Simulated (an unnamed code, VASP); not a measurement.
Two plane-wave programs on SnSe

```
Sn Se
1.0
     4.28533    0.00000    0.00000
     0.00000    4.28533    0.00000
     0.00000    0.00000   10.99069
Sn Se
2 2
Direct
  0.50000 0.00000 0.37337
  0.00000 0.50000 0.62891
  0.50000 0.00000 0.61604
  0.00000 0.50000 0.38396
```

Change from the starting cell: all Sn atoms moved +0.013 Å, as atom 1 towards its neighbour atom 3 (Se) at 2.680 Å.

Alike in both runs: task single point; functional r2SCAN; k mesh 6 × 6 × 4; occupations gaussian, width 0.05 eV; no spin polarisation.

|  | VASP | unnamed code |
| --- | --- | --- |
| version | VASP 6.6.1 | unnamed code |
| potentials or method | VASP PAW PBE potentials, release 64 (Sn_d, Se) | scalar-relativistic, plane waves, PAW |
| plane-wave cutoff (eV) | 520 | 500 |
| valence electrons in the cell | 40 | 60 |

VASP gave:

- gap on the k mesh at the Fermi level (eV): 1.77
- least direct gap on the mesh (eV): 1.77
- rms of the force components (eV/Å): 0.052

Task: Which values does the unnamed code return?

Result: gap on the k mesh at the Fermi level (eV): 1.78; least direct gap on the mesh (eV): 1.78; rms of the force components (eV/Å): 0.052.

VASP's potentials were made for PBE, not for r2SCAN. Atom by atom the forces differ by 0.008 eV/Å (rms over components). VASP's potentials hold 40 valence electrons a cell and the unnamed code's 60, so a difference there can come from the potentials and not from the codes.

Time and hardware:

|  | VASP | unnamed code |
| --- | --- | --- |
| wall time | not given | 9.5 s |
| run on | 1 core | 1 thread |
| processor | Intel Xeon Platinum 8559C (Emerald Rapids) | AMD EPYC 9R45 (Zen 5) |
| launch command | `mpirun -np 1 vasp_std > vasp.out` | `dft run input.yaml --threads 1 --pin off --max-ram 2560MiB --backend cpu --events-out ev --progress --plain --runs-dir out` |

Each run was timed once on a shared host, so it is rough. A time includes anything else that the run computed. The unnamed code was a development build.
